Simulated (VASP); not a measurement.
Set up this calculation in VASP 6.6.1, as the native input.

```yaml
Task: single point
Functional: PBE
Potentials_or_basis: VASP PAW PBE potentials, release 64 (W_sv, F)
Cutoff: 600 eV
k_mesh: 5 × 5 × 5
Occupations: gaussian, width 0.2 eV
Spin: no spin polarisation
Dipole_correction: no
Further_INCAR_settings: ALGO = Normal; EDIFF = 1e-06; NBANDS = 26
```

The structure of WF3 lies in POSCAR:

```
WF3
1.0
    2.6976253776      1.5574747359      3.4422882156
   -2.6976253776      1.5574747359      3.4422882156
    0.0000000000     -3.1149494779      3.4422882129
W F
1 3
Direct
   -0.0006170153     -0.0006170153     -0.0006170153
    1.0017683139      0.3372272355      0.6590246460
    0.6590246460      1.0017683139      0.3372272355
    0.3372272355      0.6590246460      1.0017683139
```

The cell was generated, and may not be a known phase.

One way to write it, as run:

INCAR

```
  ALGO = Normal
  EDIFF = 1E-6
  ENCUT = 600
  GGA = PE
  GGA_COMPAT = F
  ISIF = 2
  ISMEAR = 0
  LASPH = T
  LCHARG = F
  LREAL = F
  LWAVE = F
  NBANDS = 26
  NELM = 120
  PREC = Accurate
  SIGMA = 0.2
```

KPOINTS

```
k-points
0
Gamma
  5 5 5
```

Potentials or basis: VASP PAW PBE potentials, release 64 (W_sv, F).

Launch:

```sh
$ cat potpaw_PBE.64/W_sv/POTCAR potpaw_PBE.64/F/POTCAR > POTCAR
$ mpirun -np 1 vasp_std > vasp.out
```

It gave:

- Pressure: 1.5 GPa
- Largest force: 0.467 eV/Å
- Band gap on the k mesh: zero (an odd number of electrons rules out a gap without spin polarisation)

Caveat: spin-orbit coupling is left out, which moves the levels of the heavy elements; an odd number of electrons without spin polarisation forces a metal; a magnetic or distorted state may lie lower.

Run time: 68 s on 1 thread of Intel(R) Xeon(R) Processor (Emerald Rapids), with other jobs on the host, peak memory 0.26 GiB.
